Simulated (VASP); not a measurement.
# BiPt (P1) in VASP: a series of runs

BiPt is run at these levels: LDA; tasks: single point.

All numbers are computed with VASP 6.6.1; they aren't measurements. Logs are shortened: lines on timing, memory, paths and dates and some standing lists are left out, and cuts for length are marked.

## Step 1: The cell of the first run

The typed cell holds 4 atoms: a = 4.315 Å, b = 4.315 Å, c = 5.490 Å, α = 90.00°, β = 90.00°, γ = 120.00°.

## Step 2: Single point, LDA

INCAR reads:

```
ALGO = Normal ; EDIFF = 1E-6
ENCUT = 520 ; GGA = CA
ISIF = 2 ; ISMEAR = -1
LASPH = T ; LCHARG = F
LREAL = F ; LWAVE = F
NBANDS = 33 ; NELM = 60
PREC = Accurate ; SIGMA = 0.08
```

KPOINTS reads:

```
k-points
0
Gamma
  5 5 4
```

POSCAR reads:

```
BiPt
1.0
    4.3150000000      0.0000000000      0.0000000000
   -2.1575000000      3.7368996173      0.0000000000
    0.0000000000      0.0000000000      5.4900000000
Bi Pt
2 2
Direct
    0.3310556362      0.6682405887      0.2538080146
    0.6733900977      0.3393762557      0.7485397086
   -0.0037625728      0.0014685971      0.0008582878
   -0.0023504817     -0.0087106969      0.5004867031
```

Potentials or basis: VASP PAW LDA potentials, release 64 (Bi_d, Pt).

Launch:

```sh
cat potpaw_LDA.64/Bi_d/POTCAR potpaw_LDA.64/Pt/POTCAR > POTCAR
mpirun -np 1 vasp_std > vasp.out
```

OUTCAR:

```text
EDIFF = 1E-6
   ENCUT = 520
   GGA = CA
   ISIF = 2
   ISMEAR = -1
   LASPH = T
   LREAL = F
   NELM = 60
   PREC = Accurate

 ion  position               nearest neighbor table
   1  0.331  0.668  0.254-   4 2.80   4 2.84   3 2.85   3 2.85   3 2.86   4 2.87   2 3.66   2 3.70
                             2 3.70   2 3.71   2 3.74   2 3.74
   2  0.673  0.339  0.749-   4 2.79   3 2.83   3 2.84   4 2.86   4 2.87   3 2.88   1 3.66   1 3.70
                             1 3.70   1 3.71   1 3.74   1 3.74
   3  0.996  0.001  0.001-   4 2.74   4 2.75   2 2.83   2 2.84   1 2.85   1 2.85   1 2.86   2 2.88

   4  0.998  0.991  0.500-   3 2.74   3 2.75   2 2.79   1 2.80   1 2.84   2 2.86   2 2.87   1 2.87

  LATTYP: Found a hexagonal cell.
 ALAT       =     4.3150000000
 C/A-ratio  =     1.2723059096

  Lattice vectors:

 A1 = (   4.3150000000,   0.0000000000,   0.0000000000)
 A2 = (  -2.1575000000,   3.7368996173,   0.0000000000)
 A3 = (   0.0000000000,   0.0000000000,   5.4900000000)

Analysis of symmetry for initial positions (statically):
=====================================================================
 Subroutine PRICEL returns:
 Original cell was already a primitive cell.

 Routine SETGRP: Setting up the symmetry group for a
 hexagonal supercell.

 Subroutine GETGRP returns: Found  1 space group operations
 (whereof  1 operations were pure point group operations)
 out of a pool of 24 trial point group operations.

The static configuration has the point symmetry C_1 .

Analysis of symmetry for dynamics (positions and initial velocities):
=====================================================================
 Subroutine PRICEL returns:
 Original cell was already a primitive cell.

 Routine SETGRP: Setting up the symmetry group for a
 hexagonal supercell.

 Subroutine GETGRP returns: Found  1 space group operations
 (whereof  1 operations were pure point group operations)
 out of a pool of 24 trial point group operations.

The dynamic configuration has the point symmetry C_1 .

 Subroutine INISYM returns: Found  1 space group operations
 (whereof  1 operations are pure point group operations),
 and found     1 'primitive' translations

----------------------------------------------------------------------------------------

                                     Primitive cell

  volume of cell :      88.5247

  direct lattice vectors                    reciprocal lattice vectors
     4.315000000  0.000000000  0.000000000     0.231749710  0.133800758  0.000000000
    -2.157500000  3.736899617  0.000000000     0.000000000  0.267601515  0.000000000
     0.000000000  0.000000000  5.490000000     0.000000000  0.000000000  0.182149362

  length of vectors
     4.315000000  4.315000000  5.490000000     0.267601515  0.267601515  0.182149362

  position of ions in fractional coordinates (direct lattice)
     0.331055636  0.668240589  0.253808015
     0.673390098  0.339376256  0.748539709
     0.996237427  0.001468597  0.000858288
     0.997649518  0.991289303  0.500486703

  ion indices of the primitive-cell ions
   primitive index   ion index
                 1           1
                 2           2
                 3           3
                 4           4

----------------------------------------------------------------------------------------

 KPOINTS: k-points

Automatic generation of k-mesh.
 Grid dimensions read from file:
 generate k-points for:    5    5    4

 Generating k-lattice:

  Cartesian coordinates                     Fractional coordinates (reciprocal lattice)
     0.046349942  0.026760152  0.000000000     0.200000000  0.000000000  0.000000000
     0.000000000  0.053520303  0.000000000     0.000000000  0.200000000  0.000000000
     0.000000000  0.000000000  0.045537341     0.000000000  0.000000000  0.250000000

  Length of vectors
     0.053520303  0.053520303  0.045537341

  Shift w.r.t. Gamma in fractional coordinates (k-lattice)
     0.000000000  0.000000000  0.000000000

 Subroutine IBZKPT returns following result:
 ===========================================

 Found     51 irreducible k-points:

 Following reciprocal coordinates:
            Coordinates               Weight
  0.000000  0.000000  0.000000      1.000000
  0.200000 -0.000000  0.000000      2.000000
  0.000000  0.200000  0.000000      2.000000
 -0.200000  0.200000  0.000000      2.000000
  0.400000 -0.000000  0.000000      2.000000
  0.000000  0.400000  0.000000      2.000000
[... 16 lines left out ...]
 -0.400000  0.400000  0.250000      2.000000
 -0.400000  0.000000  0.250000      2.000000
 [... further k-points ...]
   k-points           NKPTS =     51   k-points in BZ     NKDIM =     51   number of bands    NBANDS=     33
   number of dos      NEDOS =    301   number of ions     NIONS =      4
   total plane-waves  NPLWV =  43008
   dimension x,y,z NGX =    32 NGY =   32 NGZ =   42
   dimension x,y,z NGXF=    64 NGYF=   64 NGZF=   84
   ions per type =               2   2
   NGX,Y,Z   is equivalent  to a cutoff of  12.33, 12.33, 12.72 a.u.
   NGXF,Y,Z  is equivalent  to a cutoff of  24.66, 24.66, 25.44 a.u.
 SYSTEM =  unknown system
   PREC   = accura    normal or accurate (medium, high low for compatibility)
   ISTART =      0    job   : 0-new  1-cont  2-samecut
   ICHARG =      2    charge: 1-file 2-atom 10-const
   ISPIN  =      1    spin polarized calculation?
   LNONCOLLINEAR =      F non collinear calculations
   LSORBIT =      F    spin-orbit coupling
   LASPH  =      T    aspherical Exc in radial PAW
   ENCUT  =  520.0 eV  38.22 Ry    6.18 a.u.   8.02  8.02 10.21*2*pi/ulx,y,z
   NELM   =     60;   NELMIN=  2; NELMDL= -5     # of ELM steps
   EDIFF  = 0.1E-05   stopping-criterion for ELM
   LREAL  =      F    real-space projection
   EDIFFG = 0.1E-04   stopping-criterion for IOM
   NSW    =      0    number of steps for IOM
   IBRION =     -1    ionic relax: 0-MD 1-quasi-New 2-CG
   NFREE  =      0    steps in history (QN), initial steepest desc. (CG)
   ISIF   =      2    stress and relaxation
   ISYM   =      2    0-nonsym 1-usesym 2-fastsym
   POTIM  = 0.5000    time-step for ionic-motion
   TEBEG  =    0.0;   TEEND  =   0.0 temperature during run
   PSTRESS=    0.0 pullay stress
   NELECT =      50.0000    total number of electrons
   NUPDOWN=      -1.0000    fix difference up-down
   EMIN   =  10.00;   EMAX   =-10.00  energy-range for DOS
   EFERMI =   0.00;   METHOD = LEGACY
   ISMEAR =    -1;   SIGMA  =   0.08  broadening in eV -4-tet -1-fermi 0-gaus
   EFERMI_NEDOS =   21; number of points for ismear=-14 and -15
   IALGO  =     38    algorithm
   IMIX   =      4    mixing-type and parameters
     AMIX     =   0.40;   BMIX     =  1.00
     AMIX_MAG =   1.60;   BMIX_MAG =  1.00
  volume/ion in A,a.u.               =      22.13       149.35
  Fermi-wavevector in a.u.,A,eV,Ry     =   1.353246  2.557263 24.915993  1.831274
  Thomas-Fermi vector in A             =   2.480517
   LORBIT       =      0    0 simple, 1 ext, 2 COOP (PROOUT), +10 PAW based schemes
   GGA     = CA    functional components
   LHFCALC =     F    Hartree Fock is set to
   AEXX    =    0.0000 exact exchange contribution
   IVDW    =     0    specifies the selected vdW correction
   LEPSILON=     F    determine dielectric tensor
   LRPA    =     F    only Hartree local field effects (RPA)
 non-spin polarized calculation
  energy-cutoff  :      520.00
  volume of cell :       88.52
 maximum number of plane-waves:      2400
   NGX = 17   NGY = 17   NGZ = 21

 number of electron      50.0000002 magnetization

 Free energy of the ion-electron system (eV)
  ---------------------------------------------------
  ext. energy  EPLUGINS =         0.00000000
  ---------------------------------------------------
  free energy    TOTEN  =       -25.24065953 eV

  energy without entropy =      -25.20563661  energy(sigma->0) =      -25.22314807

 E-fermi :   9.2202     XC(G=0): -11.7213

 val. band max:        9.1473654166   @ k =   0.2000   0.2000   0.0000
 cond. band min:       9.2276687664   @ k =   0.4000   0.2000   0.2500
 fundamental gap:      0.0803033498
 Fermi energy:         9.2202176835

 k-point     1 :       0.0000    0.0000    0.0000
  band No.  band energies     occupation
      1     -13.6696      2.00000
      2     -13.6641      2.00000
      3     -13.6247      2.00000
      4     -13.6232      2.00000
      5     -13.6178      2.00000
      6     -13.6135      2.00000
[... 25 lines left out ...]
     32      15.1224      0.00000
     33      17.0182      0.00000

 k-point     2 :       0.2000   -0.0000    0.0000
  band No.  band energies     occupation
      1     -13.6634      2.00000
      2     -13.6603      2.00000
      3     -13.6335      2.00000
      4     -13.6224      2.00000
      5     -13.6174      2.00000
      6     -13.6080      2.00000
[... 25 lines left out ...]
     32      16.0032      0.00000
     33      16.1625      0.00000

 k-point     3 :       0.0000    0.2000    0.0000
  band No.  band energies     occupation
      1     -13.6675      2.00000
      2     -13.6554      2.00000
      3     -13.6351      2.00000
      4     -13.6217      2.00000
      5     -13.6162      2.00000
      6     -13.6080      2.00000
[... 25 lines left out ...]
     32      16.0048      0.00000
     33      16.1581      0.00000

 k-point     4 :      -0.2000    0.2000    0.0000
  band No.  band energies     occupation
      1     -13.6675      2.00000
      2     -13.6554      2.00000
      3     -13.6350      2.00000
      4     -13.6217      2.00000
      5     -13.6162      2.00000
      6     -13.6082      2.00000
[... 25 lines left out ...]
     32      16.0027      0.00000
     33      16.1586      0.00000

 k-point     5 :       0.4000   -0.0000    0.0000
  band No.  band energies     occupation
      1     -13.6622      2.00000
      2     -13.6588      2.00000
      3     -13.6499      2.00000
      4     -13.6150      2.00000
      5     -13.6056      2.00000
      6     -13.5992      2.00000
[... 604 lines left out ...]
 k-point    22 :       0.0000    0.4000    0.2500
  band No.  band energies     occupation
      1     -13.6570      2.00000
      2     -13.6566      2.00000
      3     -13.6397      2.00000
      4     -13.6225      2.00000
      5     -13.6132      2.00000
      6     -13.6011      2.00000
[... 25 lines left out ...]
     32      17.3365      0.00000
     33      17.7515      0.00000

 k-point    23 :      -0.4000    0.4000    0.2500
  band No.  band energies     occupation
      1     -13.6574      2.00000
      2     -13.6562      2.00000
      3     -13.6395      2.00000
      4     -13.6222      2.00000
      5     -13.6130      2.00000
      6     -13.6007      2.00000
[... 25 lines left out ...]
     32      17.3188      0.00000
     33      17.7916      0.00000

 k-point    24 :      -0.4000    0.0000    0.2500
  band No.  band energies     occupation
      1     -13.6583      2.00000
      2     -13.6540      2.00000
      3     -13.6387      2.00000
      4     -13.6219      2.00000
      5     -13.6139      2.00000
      6     -13.6013      2.00000
[... 25 lines left out ...]
     32      17.3674      0.00000
     33      17.7496      0.00000

 [... further k-points ...]

------------------------ aborting loop because EDIFF is reached ----------------------------------------

  FORCE on cell =-STRESS in cart. coord.  units (eV):
  Direction    XX          YY          ZZ          XY          YZ          ZX
  --------------------------------------------------------------------------------------
  -------------------------------------------------------------------------------------
  Total        0.1635895      0.3488607      0.1859715     -0.1554429     -0.0319634     -0.0237790
  in kB        2.9607475      6.3139046      3.3658312     -2.8133056     -0.5784947     -0.4303677
  external PRESSURE =       4.2134944 kB  Pullay stress =       0.0000000 kB

 VOLUME and BASIS-vectors are now :
 -----------------------------------------------------------------------------
  energy-cutoff  :      520.00
  volume of cell :       88.52
      direct lattice vectors                 reciprocal lattice vectors
     4.315000000  0.000000000  0.000000000     0.231749710  0.133800758  0.000000000
    -2.157500000  3.736899617  0.000000000     0.000000000  0.267601515  0.000000000
     0.000000000  0.000000000  5.490000000     0.000000000  0.000000000  0.182149362

 POSITION                                       TOTAL-FORCE (eV/Angst)
 -----------------------------------------------------------------------------------
     -0.01322      2.49715      1.39341         0.088992     -0.100038     -0.165298
      2.17347      1.26822      4.10948        -0.148444     -0.243710      0.148308
      4.29560      0.00549      0.00471         0.095559      0.072257     -0.007874
      2.16615      3.70435      2.74767        -0.036107      0.271491      0.024864
 -----------------------------------------------------------------------------------
    total drift:                                0.000280     -0.000219      0.000037

  FREE ENERGIE OF THE ION-ELECTRON SYSTEM (eV)
  ---------------------------------------------------
  free  energy   TOTEN  =       -25.2406595342 eV

  energy  without entropy=      -25.2056366073  energy(sigma->0) =      -25.22314807
```

Run time: 90 s. Hardware: 1 thread of Intel Xeon Platinum 8375C at 2.90GHz (Ice Lake), shared host; peak memory 0.25 GiB.

Results:

```yaml
Free_energy: -25.2407 eV
Pressure: 0.4 GPa
Largest_force: 0.322 eV/Å
Band_gap_on_the_k_mesh: zero (bands 25 and 26 overlap by 3.48 eV)
```

Forces in eV/Å, atoms in the order of the input:
```
Bi   0.089 -0.100 -0.165
Bi  -0.148 -0.244  0.148
Pt   0.096  0.072 -0.008
Pt  -0.036  0.271  0.025
```

Caveat: spin-orbit coupling is left out, which moves the levels of the heavy elements.

## Step 3: Single point, LDA

INCAR reads:

```
SYSTEM = BiPt
ALGO = Normal
EDIFF = 1E-6
ENCUT = 520
GGA = CA
ISIF = 2
ISMEAR = -1
LASPH = .TRUE.
LCHARG = .TRUE.
LELF = .TRUE.
LREAL = .FALSE.
LVHAR = .TRUE.
LWAVE = .FALSE.
NBANDS = 33
NELM = 100
PREC = Accurate
SIGMA = 0.08
```

KPOINTS reads:

```
k-points
0
G
  5 5 4
  0 0 0
```

POSCAR reads:

```
BiPt
1.0
    4.3150000000      0.0000000000      0.0000000000
   -2.1575000000      3.7368996173      0.0000000000
    0.0000000000      0.0000000000      5.4900000000
Bi Pt
2 2
Direct
    0.3272834742      0.6701956853      0.2584595628
    0.6814378295      0.3475926926      0.7461673953
   -0.0102564823      0.0023431189      0.0027127505
   -0.0030271574     -0.0126679881      0.5023147541
```

Potentials or basis: VASP PAW LDA potentials, release 64 (Bi_d, Pt).

Launch:

```sh
cat potpaw_LDA.64/Bi_d/POTCAR potpaw_LDA.64/Pt/POTCAR > POTCAR
mpirun -np 1 vasp_std > vasp.out
```

Wall time 1.8 min (1 thread of Intel Xeon Platinum 8375C at 2.90GHz (Ice Lake), shared host); peak memory 0.25 GiB.

Results (log left out):

| Item | Value |
| --- | --- |
| Free energy | -25.2006 eV |
| Pressure | 0.7 GPa |
| Largest force | 0.715 eV/Å |
| Band gap on the k mesh | zero (bands 25 and 26 overlap by 3.42 eV) |

Forces in eV/Å, atoms in the order of the input:
```
Bi   0.212 -0.164 -0.372
Bi  -0.321 -0.520  0.370
Pt   0.198  0.154  0.003
Pt  -0.090  0.530 -0.002
```

Stress tensor (GPa, compression positive):
```
 0.37 -0.63 -0.22
-0.63  1.22 -0.25
-0.22 -0.25  0.52
```

Levels at points of the mesh, in eV from the Fermi level:
```
           k point  band 22  band 23  band 24  band 25  band 26  band 27  band 28  band 29
(0.00, 0.00, 0.00)    -1.60     0.21     0.52     1.19     2.04     2.31     2.98     3.50
(0.00, 0.00, 0.50)    -2.97    -1.62    -1.48     2.49     2.53     2.59     2.59     4.84
```

Caveat: spin-orbit coupling is left out, which moves the levels of the heavy elements.

The gap in the log of VASP goes by the Fermi energy; the results here count the filled bands.